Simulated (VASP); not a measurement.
# Sn5S8 (a cell with a defect) in VASP: single point with PBE

Aim: the single point of Sn5S8 (a cell with a defect) with PBE.

Program: VASP 6.6.1. These are calculated values, not measurements. Logs are shortened: lines on timing, memory, paths and dates and some standing lists are left out, and cuts for length are marked.

## 1. The cell of the first run

The cell holds a defect, 13 atoms: a = 7.210 Å, b = 6.244 Å, c = 5.460 Å, α = 90.00°, β = 90.00°, γ = 90.00°.

## 2. Single point, PBE

Contents of INCAR:

```
SYSTEM = Sn5S8
PREC = Accurate
ENCUT = 400
EDIFF = 1E-6
ISMEAR = 0
SIGMA = 0.05
LREAL = .False.
LASPH = .True.
NELM = 120
ALGO = Normal
ISIF = 2
LWAVE = .False.
LCHARG = .False.
GGA = PE
NBANDS = 71
GGA_COMPAT = .False.
```

Contents of KPOINTS:

```
regular mesh
0
Gamma
  2 2 2
  0 0 0
```

Contents of POSCAR:

```
Sn5S8
1.0
   -3.6050000000     -6.2440430000      0.0000000000
    5.4075000000     -3.1220220000      0.0000000000
    0.0000000000      0.0000000000      5.4600000000
Sn S
5 8
Direct
    0.7267366742      0.5277035064     -0.0082496337
    0.5014656479      0.0145876395      0.1236754579
    0.2761284846      0.5220532939     -0.0123133700
    0.0026950933     -0.0502297159      0.0340846154
    0.9952915908      0.2109881063     -0.3926023810
    0.4973726447      0.7380069134      0.7505263736
    0.5011676018      0.3819329088      0.3104604396
    0.3200960047      0.1828122232      0.7418316850
    0.2439179230      0.8274291470      0.3399439560
    0.0027668359      0.6173101143      0.6973677656
    0.0029660452      0.3395782881      0.1960166667
    0.6718510252      0.1879885244      0.7441928571
    0.7609213024      0.8340314924      0.3432584249
```

Potentials or basis: VASP PAW PBE potentials, release 64 (Sn_d, S).

Started as:

```console
$ cat potpaw_PBE.64/Sn_d/POTCAR potpaw_PBE.64/S/POTCAR > POTCAR
$ mpirun -np 1 vasp_std > vasp.out
```

OUTCAR:

```text
SYSTEM = Sn5S8
   PREC = Accurate
   ENCUT = 400
   EDIFF = 1E-6
   ISMEAR = 0
   LREAL = .False.
   LASPH = .True.
   NELM = 120
   ISIF = 2
   GGA = PE

 ion  position               nearest neighbor table
   1  0.727  0.528  0.992-   6 2.49  12 2.55   7 2.55  11 2.57  10 2.62  13 2.72   3 3.25   4 3.31
                             5 3.47   2 3.52   2 3.66
   2  0.501  0.015  0.124-  13 2.49   9 2.49   7 2.51  12 2.64   6 2.67   8 2.68   1 3.52   3 3.56
                             3 3.64   4 3.65   1 3.66   4 3.67
   3  0.276  0.522  0.988-   6 2.46   8 2.53  11 2.54   7 2.55  10 2.60   9 2.72   1 3.25   4 3.33
                             5 3.49   2 3.56   2 3.64
   4  0.003  0.950  0.034-   9 2.53  13 2.53  11 2.59  10 2.77   5 2.84   8 3.15  12 3.23   1 3.31
                             3 3.33   5 3.53   2 3.65   2 3.67
   5  0.995  0.211  0.607-  11 2.39  12 2.45   8 2.46  10 2.58   4 2.84  13 3.24   1 3.47   3 3.49
                             4 3.53
   6  0.497  0.738  0.751-   3 2.46   1 2.49   2 2.67
   7  0.501  0.382  0.310-   2 2.51   1 2.55   3 2.55
   8  0.320  0.183  0.742-   5 2.46   3 2.53  12 2.54   2 2.68   4 3.15
   9  0.244  0.827  0.340-   2 2.49   4 2.53   3 2.72
  10  0.003  0.617  0.697-   5 2.58   3 2.60   1 2.62   4 2.77
  11  0.003  0.340  0.196-   5 2.39   3 2.54   1 2.57   4 2.59
  12  0.672  0.188  0.744-   5 2.45   8 2.54   1 2.55   2 2.64   4 3.23
  13  0.761  0.834  0.343-   2 2.49   4 2.53   1 2.72   5 3.24

  LATTYP: Found a simple orthorhombic cell.
 ALAT       =     5.4600000000
 B/A-ratio  =     1.1435976870
 C/A-ratio  =     1.3205127949

  Lattice vectors:

 A1 = (   0.0000000000,   0.0000000000,  -5.4600000000)
 A2 = (   5.4075000000,  -3.1220220000,   0.0000000000)
 A3 = (  -3.6050000000,  -6.2440430000,   0.0000000000)

Analysis of symmetry for initial positions (statically):
=====================================================================
 Subroutine PRICEL returns:
 Original cell was already a primitive cell.

 Routine SETGRP: Setting up the symmetry group for a
 simple orthorhombic supercell.

 Subroutine GETGRP returns: Found  1 space group operations
 (whereof  1 operations were pure point group operations)
 out of a pool of  8 trial point group operations.

The static configuration has the point symmetry C_1 .

Analysis of symmetry for dynamics (positions and initial velocities):
=====================================================================
 Subroutine PRICEL returns:
 Original cell was already a primitive cell.

 Routine SETGRP: Setting up the symmetry group for a
 simple orthorhombic supercell.

 Subroutine GETGRP returns: Found  1 space group operations
 (whereof  1 operations were pure point group operations)
 out of a pool of  8 trial point group operations.

The dynamic configuration has the point symmetry C_1 .

 Subroutine INISYM returns: Found  1 space group operations
 (whereof  1 operations are pure point group operations),
 and found     1 'primitive' translations

----------------------------------------------------------------------------------------

                                     Primitive cell

  volume of cell :     245.8068

  direct lattice vectors                    reciprocal lattice vectors
    -3.605000000 -6.244043000  0.000000000    -0.069348136 -0.120114479  0.000000000
     5.407500000 -3.122022000  0.000000000     0.138696250 -0.080076319  0.000000000
     0.000000000  0.000000000  5.460000000     0.000000000  0.000000000  0.183150183

  length of vectors
     7.209999860  6.244043371  5.460000000     0.138696258  0.160152635  0.183150183

  position of ions in fractional coordinates (direct lattice)
     0.726736674  0.527703506  0.991750366
     0.501465648  0.014587640  0.123675458
     0.276128485  0.522053294  0.987686630
     0.002695093  0.949770284  0.034084615
     0.995291591  0.210988106  0.607397619
     0.497372645  0.738006913  0.750526374
     0.501167602  0.381932909  0.310460440
     0.320096005  0.182812223  0.741831685
     0.243917923  0.827429147  0.339943956
     0.002766836  0.617310114  0.697367766
     0.002966045  0.339578288  0.196016667
     0.671851025  0.187988524  0.744192857
     0.760921302  0.834031492  0.343258425

  ion indices of the primitive-cell ions
   primitive index   ion index
                 1           1
                 2           2
                 3           3
                 4           4
                 5           5
                 6           6
                 7           7
                 8           8
                 9           9
                10          10
                11          11
                12          12
                13          13

----------------------------------------------------------------------------------------

 KPOINTS: regular mesh

Automatic generation of k-mesh.
 Grid dimensions read from file:
 generate k-points for:    2    2    2

 Generating k-lattice:

  Cartesian coordinates                     Fractional coordinates (reciprocal lattice)
    -0.034674068 -0.060057239  0.000000000     0.500000000  0.000000000  0.000000000
     0.069348125 -0.040038160  0.000000000    -0.000000000  0.500000000  0.000000000
     0.000000000  0.000000000  0.091575092     0.000000000  0.000000000  0.500000000

  Length of vectors
     0.069348129  0.080076318  0.091575092

  Shift w.r.t. Gamma in fractional coordinates (k-lattice)
     0.000000000  0.000000000  0.000000000

 Subroutine IBZKPT returns following result:
 ===========================================

 Found      8 irreducible k-points:

 Following reciprocal coordinates:
            Coordinates               Weight
  0.000000  0.000000  0.000000      1.000000
  0.500000 -0.000000  0.000000      1.000000
  0.000000  0.500000  0.000000      1.000000
  0.500000  0.500000  0.000000      1.000000
  0.000000  0.000000  0.500000      1.000000
  0.500000 -0.000000  0.500000      1.000000
  0.000000  0.500000  0.500000      1.000000
  0.500000  0.500000  0.500000      1.000000
   k-points           NKPTS =      8   k-points in BZ     NKDIM =      8   number of bands    NBANDS=     71
   number of dos      NEDOS =    301   number of ions     NIONS =     13
   total plane-waves  NPLWV =  72576
   dimension x,y,z NGX =    48 NGY =   42 NGZ =   36
   dimension x,y,z NGXF=    96 NGYF=   84 NGZF=   72
   ions per type =               5   8
   NGX,Y,Z   is equivalent  to a cutoff of  11.07, 11.18, 10.96 a.u.
   NGXF,Y,Z  is equivalent  to a cutoff of  22.14, 22.36, 21.92 a.u.
 SYSTEM =  Sn5S8
   PREC   = accura    normal or accurate (medium, high low for compatibility)
   ISTART =      0    job   : 0-new  1-cont  2-samecut
   ICHARG =      2    charge: 1-file 2-atom 10-const
   ISPIN  =      1    spin polarized calculation?
   LNONCOLLINEAR =      F non collinear calculations
   LSORBIT =      F    spin-orbit coupling
   LASPH  =      T    aspherical Exc in radial PAW
   ENCUT  =  400.0 eV  29.40 Ry    5.42 a.u.  11.76 10.18  8.90*2*pi/ulx,y,z
   NELM   =    120;   NELMIN=  2; NELMDL= -5     # of ELM steps
   EDIFF  = 0.1E-05   stopping-criterion for ELM
   LREAL  =      F    real-space projection
   EDIFFG = 0.1E-04   stopping-criterion for IOM
   NSW    =      0    number of steps for IOM
   IBRION =     -1    ionic relax: 0-MD 1-quasi-New 2-CG
   NFREE  =      0    steps in history (QN), initial steepest desc. (CG)
   ISIF   =      2    stress and relaxation
   ISYM   =      2    0-nonsym 1-usesym 2-fastsym
   POTIM  = 0.5000    time-step for ionic-motion
   TEBEG  =    0.0;   TEEND  =   0.0 temperature during run
   PSTRESS=    0.0 pullay stress
   NELECT =     118.0000    total number of electrons
   NUPDOWN=      -1.0000    fix difference up-down
   EMIN   =  10.00;   EMAX   =-10.00  energy-range for DOS
   EFERMI =   0.00;   METHOD = LEGACY
   ISMEAR =     0;   SIGMA  =   0.05  broadening in eV -4-tet -1-fermi 0-gaus
   EFERMI_NEDOS =   21; number of points for ismear=-14 and -15
   IALGO  =     38    algorithm
   IMIX   =      4    mixing-type and parameters
     AMIX     =   0.40;   BMIX     =  1.00
     AMIX_MAG =   1.60;   BMIX_MAG =  1.00
  volume/ion in A,a.u.               =      18.91       127.60
  Fermi-wavevector in a.u.,A,eV,Ry     =   1.281851  2.422347 22.356306  1.643142
  Thomas-Fermi vector in A             =   2.414197
   LORBIT       =      0    0 simple, 1 ext, 2 COOP (PROOUT), +10 PAW based schemes
   GGA     = PE    functional components
   LHFCALC =     F    Hartree Fock is set to
   AEXX    =    0.0000 exact exchange contribution
   IVDW    =     0    specifies the selected vdW correction
   LEPSILON=     F    determine dielectric tensor
   LRPA    =     F    only Hartree local field effects (RPA)
 non-spin polarized calculation
 Gauss-broadening in eV      SIGMA  =   0.05
  energy-cutoff  :      400.00
  volume of cell :      245.81
 maximum number of plane-waves:      4494
 NGX is ok and might be reduce to    48
   NGX = 23   NGY = 21   NGZ = 17

 number of electron     117.9999991 magnetization

 Free energy of the ion-electron system (eV)
  ---------------------------------------------------
  ext. energy  EPLUGINS =         0.00000000
  ---------------------------------------------------
  free energy    TOTEN  =       -51.85946811 eV

  energy without entropy =      -51.85799827  energy(sigma->0) =      -51.85873319

 E-fermi :   9.0003     XC(G=0): -10.7875

 val. band max:        8.9338034478   @ k =   0.0000   0.5000   0.5000
 cond. band min:       9.0637967834   @ k =   0.0000   0.5000   0.5000
 fundamental gap:      0.1299933356
 Fermi energy:         9.0002619417

 k-point     1 :       0.0000    0.0000    0.0000
  band No.  band energies     occupation
      1     -13.4516      2.00000
      2     -13.4271      2.00000
      3     -13.4127      2.00000
      4     -13.3845      2.00000
      5     -13.3652      2.00000
      6     -13.3425      2.00000
[... 63 lines left out ...]
     70      13.3200      0.00000
     71      13.3876      0.00000

 k-point     2 :       0.5000   -0.0000    0.0000
  band No.  band energies     occupation
      1     -13.4391      2.00000
      2     -13.4254      2.00000
      3     -13.4047      2.00000
      4     -13.3738      2.00000
      5     -13.3640      2.00000
      6     -13.3424      2.00000
[... 63 lines left out ...]
     70      13.3881      0.00000
     71      13.5161      0.00000

 k-point     3 :       0.0000    0.5000    0.0000
  band No.  band energies     occupation
      1     -13.4567      2.00000
      2     -13.4386      2.00000
      3     -13.4116      2.00000
      4     -13.3797      2.00000
      5     -13.3610      2.00000
      6     -13.3542      2.00000
[... 63 lines left out ...]
     70      12.7874      0.00000
     71      13.0657      0.00000

 k-point     4 :       0.5000    0.5000    0.0000
  band No.  band energies     occupation
      1     -13.4452      2.00000
      2     -13.4352      2.00000
      3     -13.4033      2.00000
      4     -13.3730      2.00000
      5     -13.3566      2.00000
      6     -13.3508      2.00000
[... 63 lines left out ...]
     70      13.0026      0.00000
     71      13.0669      0.00000

 k-point     5 :       0.0000    0.0000    0.5000
  band No.  band energies     occupation
      1     -13.4508      2.00000
      2     -13.4280      2.00000
      3     -13.4116      2.00000
      4     -13.3850      2.00000
      5     -13.3637      2.00000
      6     -13.3424      2.00000
[... 63 lines left out ...]
     70      12.6689      0.00000
     71      12.8131      0.00000

 k-point     6 :       0.5000   -0.0000    0.5000
  band No.  band energies     occupation
      1     -13.4407      2.00000
      2     -13.4264      2.00000
      3     -13.4034      2.00000
      4     -13.3749      2.00000
      5     -13.3622      2.00000
      6     -13.3419      2.00000
[... 63 lines left out ...]
     70      12.7273      0.00000
     71      13.2380      0.00000

 k-point     7 :       0.0000    0.5000    0.5000
  band No.  band energies     occupation
      1     -13.4564      2.00000
      2     -13.4395      2.00000
      3     -13.4108      2.00000
      4     -13.3792      2.00000
      5     -13.3598      2.00000
      6     -13.3519      2.00000
[... 63 lines left out ...]
     70      12.8256      0.00000
     71      12.9761      0.00000

 k-point     8 :       0.5000    0.5000    0.5000
  band No.  band energies     occupation
      1     -13.4460      2.00000
      2     -13.4366      2.00000
      3     -13.4022      2.00000
      4     -13.3725      2.00000
      5     -13.3557      2.00000
      6     -13.3493      2.00000
[... 63 lines left out ...]
     70      12.7921      0.00000
     71      13.2205      0.00000

------------------------ aborting loop because EDIFF is reached ----------------------------------------

  FORCE on cell =-STRESS in cart. coord.  units (eV):
  Direction    XX          YY          ZZ          XY          YZ          ZX
  --------------------------------------------------------------------------------------
  -------------------------------------------------------------------------------------
  Total       28.2670598     30.9839770     27.1214895      2.2878801      2.4504987     -3.2874324
  in kB      184.2457207    201.9546859    176.7788523     14.9124856     15.9724392    -21.4276038
  external PRESSURE =     187.6597530 kB  Pullay stress =       0.0000000 kB

 VOLUME and BASIS-vectors are now :
 -----------------------------------------------------------------------------
  energy-cutoff  :      400.00
  volume of cell :      245.81
      direct lattice vectors                 reciprocal lattice vectors
    -3.605000000 -6.244043000  0.000000000    -0.069348136 -0.120114479  0.000000000
     5.407500000 -3.122022000  0.000000000     0.138696250 -0.080076319  0.000000000
     0.000000000  0.000000000  5.460000000     0.000000000  0.000000000  0.183150183

 POSITION                                       TOTAL-FORCE (eV/Angst)
 -----------------------------------------------------------------------------------
      0.23367     -6.18528      5.41496        -0.014312      0.014443     -0.004561
     -1.72890     -3.17672      0.67527         0.015818     -0.009482      0.000865
      1.82756     -3.35402      5.39277        -0.017423      0.005478     -0.004320
      5.12617     -2.98203      0.18610         0.000396     -0.001338     -0.004047
     -2.44711     -6.87335      3.31639         0.005349     -0.004154     -0.004624
      2.19774     -5.40969      4.09787        -0.018441     -0.002696      0.015515
      0.25859     -4.32171      1.69511         0.020355     -0.007616     -0.000609
     -0.16539     -2.56944      4.05040         0.005491      0.005917      0.002761
      3.59500     -4.10629      1.85609        -0.000766     -0.007329     -0.011728
      3.32813     -1.94453      3.80763         0.003253      0.003338      0.003343
      1.82558     -1.07869      1.07025        -0.000174      0.005409      0.016184
     -1.40548     -4.78197      4.06329        -0.002795     -0.011759      0.000207
      1.76690     -7.35509      1.87419         0.003248      0.009789     -0.008984
 -----------------------------------------------------------------------------------
    total drift:                                0.000048      0.000370     -0.000768

  FREE ENERGIE OF THE ION-ELECTRON SYSTEM (eV)
  ---------------------------------------------------
  free  energy   TOTEN  =       -51.8594681055 eV

  energy  without entropy=      -51.8579982701  energy(sigma->0) =      -51.85873319
```

Wall time 3.2 min (1 thread of AMD EPYC 7R13, shared host); peak memory 0.25 GiB.

Results:

| Item | Value |
| --- | --- |
| Free energy | -51.8595 eV |
| Pressure | 18.8 GPa |
| Largest force | 0.024 eV/Å |
| Band gap on the k mesh | zero (band 59 reaches 9.41 eV, above the bottom of band 60 at 8.75 eV) |

Forces in eV/Å, atoms in the order of the input:
```
Sn  -0.014  0.014 -0.005
Sn   0.016 -0.009  0.001
Sn  -0.017  0.005 -0.004
Sn   0.000 -0.001 -0.004
Sn   0.005 -0.004 -0.005
S   -0.018 -0.003  0.016
S    0.020 -0.008 -0.001
S    0.005  0.006  0.003
S   -0.001 -0.007 -0.012
S    0.003  0.003  0.003
S    0.000  0.005  0.016
S   -0.003 -0.012  0.000
S    0.003  0.010 -0.009
```

Caveat: the k points lie up to 0.58 Å⁻¹ apart; spin-orbit coupling is left out, which moves the levels of the heavy elements.
